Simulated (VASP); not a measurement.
A run of VASP 6.6.1 is set up as follows.

Contents of INCAR:

```
PREC = Accurate ; ENCUT = 400
EDIFF = 1E-6 ; ISMEAR = 0
SIGMA = 0.04 ; LREAL = F
LASPH = T ; NELM = 120
ALGO = Normal ; ISIF = 2
LWAVE = F ; LCHARG = T
LDIPOL = T ; IDIPOL = 3
DIPOL = 0.5 0.5 0.636 ; GGA = PS
IVDW = 12 ; LELF = T
LVHAR = T ; LVACPOTAV = T
NBANDS = 20 ; GGA_COMPAT = F
NELMDL = -8
```

Contents of KPOINTS:

```
Automatic mesh
0
Gamma
  12 12 1
```

The input POSCAR:

```
WSeS
1.0
    3.2108861853      0.0000000000      0.0000000000
   -1.6054430927      2.7807090051      0.0000000000
    0.0000000000      0.0000000000     24.7600000000
S W Se
1 1 1
Direct
    0.6666666667      0.3333333333      0.5724176861
    0.3333333333      0.6666666667      0.6340221457
    0.6666666667      0.3333333333      0.7027342655
```

Potentials or basis: VASP PAW PBE potentials, release 64 (S, W_sv, Se).

Launch:

```sh
$ cat potpaw_PBE.64/S/POTCAR potpaw_PBE.64/W_sv/POTCAR potpaw_PBE.64/Se/POTCAR > POTCAR
$ mpirun -np 1 vasp_std > vasp.out
```

Problem. Estimate the dispersion energy per atom.

Solution. -0.268 eV.

Problem. Estimate the band gap on the k mesh.

Solution. 1.80 eV.

Forces in eV/Å, atoms in the order of the input:
```
S    0.000  0.000 -0.093
W    0.000  0.000  0.020
Se   0.000  0.000  0.074
```

Caveat: the PAW data sets were made with another functional, which shifts forces and pressure a little; spin-orbit coupling is left out, which moves the levels of the heavy elements.

Run time: the PBEsol+D3(BJ) single point behind this (3 atoms in its input) needed 2.1 min of wall time on one MPI rank of Intel Xeon 8481C. The host was shared with other jobs, which can slow a run.
